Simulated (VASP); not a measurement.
**CdSiP2: single point with r2SCAN**

CdSiP2:

```
Cd P Si
1.0
    -2.84685    2.84685    5.24208
     2.84685   -2.84685    5.24208
     2.84685    2.84685   -5.24208
Cd P Si
2 4 2
Direct
  0.00000 0.00000 0.00000
  0.75000 0.25000 0.50000
  0.37500 0.42116 0.54616
  0.17116 0.62500 0.04616
  0.87500 0.82884 0.45384
  0.57884 0.12500 0.95384
  0.50000 0.50000 0.00000
  0.25000 0.75000 0.50000
```

```yaml
Program: VASP 6.6.1
Task: single point
Functional: r2SCAN
Potentials_or_basis: VASP PAW PBE potentials, release 64 (Cd, P, Si)
Cutoff: 550 eV
k_mesh: 6 × 6 × 6
Occupations: gaussian, width 0.01 eV
Spin: no spin polarisation
```

* Pressure: -0.1 GPa
* Largest force: 0.057 eV/Å
* Band gap on the k mesh: 1.61 eV

Forces in eV/Å, atoms in the order of the input:
```
Cd   0.000  0.000  0.000
Cd   0.000  0.000  0.000
P    0.057  0.000  0.000
P    0.000  0.057  0.000
P   -0.057  0.000  0.000
P    0.000 -0.057  0.000
Si   0.000  0.000  0.000
Si   0.000  0.000  0.000
```

Levels at points of the mesh, in eV from the valence-band top:
| k point | band 22 | band 23 | band 24 | band 25 | band 26 | band 27 | band 28 | band 29 | band 30 | band 31 |
| --- | --- | --- | --- | --- | --- | --- | --- | --- | --- | --- |
| (0.00, 0.00, 0.00) | -2.00 | -2.00 | -0.27 | -0.27 | 0.00 | 1.61 | 2.27 | 2.46 | 3.66 | 3.66 |
| (0.50, 0.00, 0.00) | -2.72 | -1.80 | -1.61 | -0.89 | -0.51 | 2.78 | 3.15 | 3.27 | 4.42 | 4.66 |
| (0.50, 0.50, 0.00) | -1.86 | -0.92 | -0.92 | -0.45 | -0.45 | 2.25 | 2.25 | 3.32 | 3.32 | 4.08 |
| (0.50, 0.50, 0.50) | -1.95 | -1.86 | -1.86 | -0.77 | -0.77 | 2.24 | 2.24 | 2.31 | 2.31 | 3.41 |

Wall time 27 min on 1 thread of Oxide Virtual Turin-like Processor, on a shared host, peak memory 0.51 GiB.

Caveat: the PAW data sets were made with another functional, which shifts forces and pressure a little. A k mesh can miss the band edges.
